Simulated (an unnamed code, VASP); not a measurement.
**Ba: VASP beside the unnamed code**

```xyz
1
Lattice="-2.4944 2.4944 2.5101 2.4944 -2.4944 2.5101 2.5258 2.5258 -2.5101" Properties=species:S:1:pos:R:3 pbc="T T T"
Ba    0.0000    0.0000    0.0000
```

Change from the starting cell: strain +0.0125 x Voigt [0, 0, 0, 0, 0, 1], atoms carried along.

Alike in both runs: task single point; functional PBE; k mesh 18 × 18 × 18; occupations gaussian, width 0.15 eV; no spin polarisation.

```csv
,VASP,unnamed code
version,VASP 6.6.1,unnamed code
potentials or method,"VASP PAW PBE potentials, release 64 (Ba_sv)","scalar-relativistic, plane waves, PAW"
plane-wave cutoff (eV),520,420
valence electrons in the cell,10,10
```

The unnamed code gave:

| Quantity | Value |
| --- | --- |
| gap on the k mesh at the Fermi level (eV) | none |
| pressure (GPa) | 0.0 |
| traceless stress, the component that is largest in VASP (GPa) | -0.13 |

**Question.** Estimate VASP's values.

**Answer.** gap on the k mesh at the Fermi level (eV): none; pressure (GPa): 0.1; traceless stress, the component that is largest in VASP (GPa): -0.13.

A gap of «none» marks a metal or a gap that the smearing closes.

Spin-orbit coupling is off throughout.
